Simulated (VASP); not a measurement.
# BN (Imm2) in VASP: single point with r2SCAN

Aim: the single point of BN with r2SCAN.

All numbers are computed with VASP 6.6.1; they aren't measurements. Logs are shortened: lines on timing, memory, paths and dates and some standing lists are left out, and cuts for length are marked.

**1. The cell of the first run**

The structure is orthorhombic, space group Imm2 (No. 44). The conventional cell has a = 2.544 Å, b = 2.567 Å, c = 3.598 Å, α = 90.00°, β = 90.00°, γ = 90.00°. B (site symmetry mm2) has 4 N at 1.56 to 1.57 Å within 2.1 Å. N (site symmetry mm2) has 4 B at 1.56 to 1.57 Å within 2.1 Å.

**2. Single point, r2SCAN**

POSCAR reads:

```
BN
1.0
    2.5442563774      0.0000000000      0.0000000000
    0.0000000000      3.5981218750      0.0000000000
    0.0000000000      0.0000000000      2.5673008650
B N
2 2
Direct
    0.0000000000      0.0001015458      0.0000000000
    0.5000000000      0.5001015458      0.5000000000
    0.0000000000      0.2498984542      0.5000000000
    0.5000000000      0.7498984542      0.0000000000
```

INCAR.step1 reads:

```
SYSTEM = BN
  ALGO = Normal
  EDIFF = 1E-5
  ENCUT = 660
  GGA = PE
  GGA_COMPAT = .FALSE.
  ISMEAR = 0
  LASPH = .TRUE.
  LCHARG = .FALSE.
  LREAL = .FALSE.
  LWAVE = .TRUE.
  NBANDS = 16
  NELM = 120
  PREC = Accurate
  SIGMA = 0.02
```

INCAR.step2 reads:

```
SYSTEM = BN
  ALGO = Normal
  EDIFF = 1E-6
  ENCUT = 660
  GGA_COMPAT = .FALSE.
  ISIF = 2
  ISMEAR = 0
  ISTART = 1
  LASPH = .TRUE.
  LCHARG = .TRUE.
  LELF = .TRUE.
  LMIXTAU = .TRUE.
  LREAL = .FALSE.
  LVHAR = .TRUE.
  LWAVE = .FALSE.
  METAGGA = R2SCAN
  NBANDS = 16
  NELM = 120
  PREC = Accurate
  SIGMA = 0.02
```

KPOINTS reads:

```
k-points
0
G
  10 6 10
  0 0 0
```

Potentials or basis: VASP PAW PBE potentials, release 64 (B, N).

Started as:

```console
> cat potpaw_PBE.64/B/POTCAR potpaw_PBE.64/N/POTCAR > POTCAR
> cp INCAR.step1 INCAR
> mpirun -np 1 vasp_std > vasp.out
> cp INCAR.step2 INCAR
> mpirun -np 1 vasp_std > vasp.out
```

OUTCAR:

```text
SYSTEM = BN
   EDIFF = 1E-6
   ENCUT = 660
   ISIF = 2
   ISMEAR = 0
   ISTART = 1
   LASPH = .TRUE.
   LREAL = .FALSE.
   METAGGA = R2SCAN
   NELM = 120
   PREC = Accurate

 ion  position               nearest neighbor table
   1  0.000  0.000  0.000-   4 1.56   4 1.56   3 1.57   3 1.57
   2  0.500  0.500  0.500-   3 1.56   3 1.56   4 1.57   4 1.57
   3  0.000  0.250  0.500-   2 1.56   2 1.56   1 1.57   1 1.57
   4  0.500  0.750  0.000-   1 1.56   1 1.56   2 1.57   2 1.57

  LATTYP: Found a simple orthorhombic cell.
 ALAT       =     2.5442563774
 B/A-ratio  =     1.0090574550
 C/A-ratio  =     1.4142135623

  Lattice vectors:

 A1 = (  -2.5442563774,   0.0000000000,   0.0000000000)
 A2 = (   0.0000000000,   0.0000000000,   2.5673008650)
 A3 = (   0.0000000000,   3.5981218750,   0.0000000000)

Analysis of symmetry for initial positions (statically):
=====================================================================
 Subroutine PRICEL returns following result:

  LATTYP: Found a body centered orthorhombic cell.
 ALAT       =     2.5442563774
 B/A-ratio  =     1.0090574550
 C/A-ratio  =     1.4142135623

  Lattice vectors:

 A1 = (   1.2721281887,   1.7990609375,   1.2836504325)
 A2 = (  -1.2721281887,   1.7990609375,  -1.2836504325)
 A3 = (  -1.2721281887,  -1.7990609375,   1.2836504325)

   2 primitive cells build up your supercell.

 Routine SETGRP: Setting up the symmetry group for a
 simple orthorhombic supercell.

 Subroutine GETGRP returns: Found  4 space group operations
 (whereof  4 operations were pure point group operations)
 out of a pool of  8 trial point group operations.

The static configuration has the point symmetry C_2v.

Analysis of symmetry for dynamics (positions and initial velocities):
=====================================================================
 Subroutine PRICEL returns following result:

  LATTYP: Found a body centered orthorhombic cell.
 ALAT       =     2.5442563774
 B/A-ratio  =     1.0090574550
 C/A-ratio  =     1.4142135623

  Lattice vectors:

 A1 = (   1.2721281887,   1.7990609375,   1.2836504325)
 A2 = (  -1.2721281887,   1.7990609375,  -1.2836504325)
 A3 = (  -1.2721281887,  -1.7990609375,   1.2836504325)

   2 primitive cells build up your supercell.

 Routine SETGRP: Setting up the symmetry group for a
 simple orthorhombic supercell.

 Subroutine GETGRP returns: Found  4 space group operations
 (whereof  4 operations were pure point group operations)
 out of a pool of  8 trial point group operations.

The dynamic configuration has the point symmetry C_2v.

 Subroutine INISYM returns: Found  4 space group operations
 (whereof  4 operations are pure point group operations),
 and found     2 'primitive' translations

----------------------------------------------------------------------------------------

                                     Primitive cell

  volume of cell :      11.7512

  direct lattice vectors                    reciprocal lattice vectors
     1.272128189  1.799060937  1.283650432     0.000000000  0.277922770  0.389514144
    -1.272128189  1.799060938 -1.283650432    -0.393042151  0.277922770  0.000000000
    -1.272128189 -1.799060937  1.283650432    -0.393042151  0.000000000  0.389514144

  length of vectors
     2.550037023  2.550037023  2.550037023     0.478500089  0.481376359  0.553356487

  position of ions in fractional coordinates (direct lattice)
     0.000101546  0.000101546  0.000000000
     0.749898454  0.249898454  0.500000000

  ion indices of the primitive-cell ions
   primitive index   ion index
                 1           1
                 2           3

----------------------------------------------------------------------------------------

 KPOINTS: k-points

Automatic generation of k-mesh.
 Grid dimensions read from file:
 generate k-points for:   10    6   10

 Generating k-lattice:

  Cartesian coordinates                     Fractional coordinates (reciprocal lattice)
     0.039304215  0.000000000  0.000000000     0.100000000  0.000000000  0.000000000
     0.000000000  0.046320462  0.000000000     0.000000000  0.166666667  0.000000000
     0.000000000  0.000000000  0.038951414     0.000000000  0.000000000  0.100000000

  Length of vectors
     0.039304215  0.046320462  0.038951414

  Shift w.r.t. Gamma in fractional coordinates (k-lattice)
     0.000000000  0.000000000  0.000000000

 Subroutine IBZKPT returns following result:
 ===========================================

 Found    144 irreducible k-points:

 Following reciprocal coordinates:
            Coordinates               Weight
  0.000000  0.000000  0.000000      1.000000
  0.100000  0.000000  0.000000      2.000000
  0.200000  0.000000  0.000000      2.000000
  0.300000  0.000000  0.000000      2.000000
  0.400000  0.000000  0.000000      2.000000
  0.500000  0.000000  0.000000      1.000000
[... 16 lines left out ...]
  0.400000  0.500000  0.000000      2.000000
  0.500000  0.500000  0.000000      1.000000
 [... further k-points ...]
   k-points           NKPTS =    144   k-points in BZ     NKDIM =    144   number of bands    NBANDS=     16
   number of dos      NEDOS =    301   number of ions     NIONS =      4
   total plane-waves  NPLWV =  17280
   dimension x,y,z NGX =    24 NGY =   30 NGZ =   24
   dimension x,y,z NGXF=    48 NGYF=   60 NGZF=   48
   ions per type =               2   2
   NGX,Y,Z   is equivalent  to a cutoff of  15.68, 13.86, 15.54 a.u.
   NGXF,Y,Z  is equivalent  to a cutoff of  31.36, 27.72, 31.08 a.u.
 SYSTEM =  BN
   PREC   = accura    normal or accurate (medium, high low for compatibility)
   ISTART =      1    job   : 0-new  1-cont  2-samecut
   ICHARG =      0    charge: 1-file 2-atom 10-const
   ISPIN  =      1    spin polarized calculation?
   LNONCOLLINEAR =      F non collinear calculations
   LSORBIT =      F    spin-orbit coupling
   LASPH  =      T    aspherical Exc in radial PAW
   ENCUT  =  660.0 eV  48.51 Ry    6.96 a.u.   5.33  7.54  5.38*2*pi/ulx,y,z
   NELM   =    120;   NELMIN=  2; NELMDL=  0     # of ELM steps
   EDIFF  = 0.1E-05   stopping-criterion for ELM
   LREAL  =      F    real-space projection
   EDIFFG = 0.1E-04   stopping-criterion for IOM
   NSW    =      0    number of steps for IOM
   IBRION =     -1    ionic relax: 0-MD 1-quasi-New 2-CG
   NFREE  =      0    steps in history (QN), initial steepest desc. (CG)
   ISIF   =      2    stress and relaxation
   ISYM   =      2    0-nonsym 1-usesym 2-fastsym
   POTIM  = 0.5000    time-step for ionic-motion
   TEBEG  =    0.0;   TEEND  =   0.0 temperature during run
   PSTRESS=    0.0 pullay stress
   NELECT =      16.0000    total number of electrons
   NUPDOWN=      -1.0000    fix difference up-down
   EMIN   =  10.00;   EMAX   =-10.00  energy-range for DOS
   EFERMI =   0.00;   METHOD = LEGACY
   ISMEAR =     0;   SIGMA  =   0.02  broadening in eV -4-tet -1-fermi 0-gaus
   EFERMI_NEDOS =   21; number of points for ismear=-14 and -15
   IALGO  =     38    algorithm
   IMIX   =      4    mixing-type and parameters
     AMIX     =   0.40;   BMIX     =  1.00
     AMIX_MAG =   1.60;   BMIX_MAG =  1.00
  volume/ion in A,a.u.               =       5.88        39.65
  Fermi-wavevector in a.u.,A,eV,Ry     =   1.440159  2.721505 28.219256  2.074057
  Thomas-Fermi vector in A             =   2.558934
   LORBIT       =      0    0 simple, 1 ext, 2 COOP (PROOUT), +10 PAW based schemes
   METAGGA = R2SCAN    functional components
   LHFCALC =     F    Hartree Fock is set to
   AEXX    =    0.0000 exact exchange contribution
   IVDW    =     0    specifies the selected vdW correction
   LEPSILON=     F    determine dielectric tensor
   LRPA    =     F    only Hartree local field effects (RPA)
 non-spin polarized calculation
 Gauss-broadening in eV      SIGMA  =   0.02
  energy-cutoff  :      660.00
  volume of cell :       23.50
 maximum number of plane-waves:       928
 NGX is ok and might be reduce to    24

 number of electron      15.9999999 magnetization

 Free energy of the ion-electron system (eV)
  ---------------------------------------------------
  ext. energy  EPLUGINS =         0.00000000
  ---------------------------------------------------
  free energy    TOTEN  =       -38.34596502 eV

  energy without entropy =      -38.34596502  energy(sigma->0) =      -38.34596502

 E-fermi :   7.5247     XC(G=0): -13.6726

 val. band max:        7.3328108472   @ k =   0.0000   0.0000   0.0000
 cond. band min:      12.2271689816   @ k =   0.0000   0.0000   0.0000
 fundamental gap:      4.8943581344
 Fermi energy:         7.5246915539

 k-point     1 :       0.0000    0.0000    0.0000
  band No.  band energies     occupation
      1     -14.0458      2.00000
      2      -8.2653      2.00000
      3      -2.0041      2.00000
      4       2.0504      2.00000
      5       2.2272      2.00000
      6       7.2648      2.00000
[... 8 lines left out ...]
     15      26.6489      0.00000
     16      26.6500      0.00000

 k-point     2 :       0.1000    0.0000    0.0000
  band No.  band energies     occupation
      1     -13.8759      2.00000
      2      -8.2156      2.00000
      3      -1.8615      2.00000
      4       1.4809      2.00000
      5       2.1966      2.00000
      6       6.5243      2.00000
[... 8 lines left out ...]
     15      26.2126      0.00000
     16      26.3660      0.00000

 k-point     3 :       0.2000    0.0000    0.0000
  band No.  band energies     occupation
      1     -13.3725      2.00000
      2      -8.1492      2.00000
      3      -1.4463      2.00000
      4      -0.0043      2.00000
      5       2.6232      2.00000
      6       4.7419      2.00000
[... 8 lines left out ...]
     15      25.0539      0.00000
     16      25.6685      0.00000

 k-point     4 :       0.3000    0.0000    0.0000
  band No.  band energies     occupation
      1     -12.5565      2.00000
      2      -8.3361      2.00000
      3      -1.2876      2.00000
      4      -0.6235      2.00000
      5       2.7225      2.00000
      6       3.2924      2.00000
[... 8 lines left out ...]
     15      23.4973      0.00000
     16      24.8933      0.00000

 k-point     5 :       0.4000    0.0000    0.0000
  band No.  band energies     occupation
      1     -11.4762      2.00000
      2      -9.0725      2.00000
      3      -1.4242      2.00000
      4       0.3006      2.00000
      5       0.8577      2.00000
      6       2.8954      2.00000
[... 8 lines left out ...]
     15      22.4963      0.00000
     16      23.9880      0.00000

 k-point     6 :       0.5000    0.0000    0.0000
  band No.  band energies     occupation
      1     -10.2382      2.00000
      2     -10.2382      2.00000
      3      -0.6130      2.00000
      4      -0.6130      2.00000
      5       1.5038      2.00000
      6       1.5038      2.00000
[... 8 lines left out ...]
     15      22.8968      0.00000
     16      22.8968      0.00000
[... 267 lines left out ...]
 k-point    21 :       0.2000    0.5000    0.0000
  band No.  band energies     occupation
      1     -11.4044      2.00000
      2     -11.4044      2.00000
      3       0.3168      2.00000
      4       0.3168      2.00000
      5       4.4202      2.00000
      6       4.4202      2.00000
[... 8 lines left out ...]
     15      21.5180      0.00000
     16      21.5180      0.00000

 k-point    22 :       0.3000    0.5000    0.0000
  band No.  band energies     occupation
      1     -10.7416      2.00000
      2     -10.7416      2.00000
      3      -1.6198      2.00000
      4      -1.6198      2.00000
      5       4.7720      2.00000
      6       4.7720      2.00000
[... 8 lines left out ...]
     15      23.0314      0.00000
     16      23.0314      0.00000

 k-point    23 :       0.4000    0.5000    0.0000
  band No.  band energies     occupation
      1     -10.0333      2.00000
      2     -10.0333      2.00000
      3      -3.1749      2.00000
      4      -3.1749      2.00000
      5       5.0828      2.00000
      6       5.0828      2.00000
[... 8 lines left out ...]
     15      23.7076      0.00000
     16      23.7076      0.00000

 k-point    24 :       0.5000    0.5000    0.0000
  band No.  band energies     occupation
      1      -9.6869      2.00000
      2      -9.6869      2.00000
      3      -3.8149      2.00000
      4      -3.8149      2.00000
      5       5.2089      2.00000
      6       5.2089      2.00000
[... 8 lines left out ...]
     15      23.7671      0.00000
     16      23.7671      0.00000

 [... further k-points ...]

------------------------ aborting loop because EDIFF is reached ----------------------------------------

  FORCE on cell =-STRESS in cart. coord.  units (eV):
  Direction    XX          YY          ZZ          XY          YZ          ZX
  --------------------------------------------------------------------------------------
  -------------------------------------------------------------------------------------
  Total        0.6915745      0.4929899     -0.5436842      0.0000000      0.0000000      0.0000000
  in kB       47.1450447     33.6074163    -37.0632772      0.0000000      0.0000000      0.0000000
  external PRESSURE =      14.5630612 kB  Pullay stress =       0.0000000 kB

 VOLUME and BASIS-vectors are now :
 -----------------------------------------------------------------------------
  energy-cutoff  :      660.00
  volume of cell :       23.50
      direct lattice vectors                 reciprocal lattice vectors
     2.544256377  0.000000000  0.000000000     0.393042151  0.000000000  0.000000000
     0.000000000  3.598121875  0.000000000     0.000000000  0.277922770  0.000000000
     0.000000000  0.000000000  2.567300865     0.000000000  0.000000000  0.389514144

 POSITION                                       TOTAL-FORCE (eV/Angst)
 -----------------------------------------------------------------------------------
      0.00000      0.00037      0.00000        -0.000000     -0.008336      0.000000
      1.27213      1.79943      1.28365        -0.000000     -0.008336      0.000000
      0.00000      0.89917      1.28365         0.000000      0.008336      0.000000
      1.27213      2.69823      0.00000         0.000000      0.008336      0.000000
 -----------------------------------------------------------------------------------
    total drift:                                0.000000      0.000003      0.000000

  FREE ENERGIE OF THE ION-ELECTRON SYSTEM (eV)
  ---------------------------------------------------
  free  energy   TOTEN  =       -38.3459650203 eV

  energy  without entropy=      -38.3459650203  energy(sigma->0) =      -38.34596502
```

Wall time 3.2 min (1 thread of Intel Xeon (Emerald Rapids), shared host); peak memory 0.19 GiB.

Results:

```yaml
Free_energy: -38.3460 eV
Pressure: 1.5 GPa
Largest_force: 0.008 eV/Å
Band_gap_on_the_k_mesh: 4.89 eV
```

Forces in eV/Å, atoms in the order of the input:
```
B    0.000 -0.008  0.000
B    0.000 -0.008  0.000
N    0.000  0.008  0.000
N    0.000  0.008  0.000
```

Caveat: the stress differs along the axes, from -4 to 5 GPa; the PAW data sets were made with another functional, which shifts forces and pressure a little.
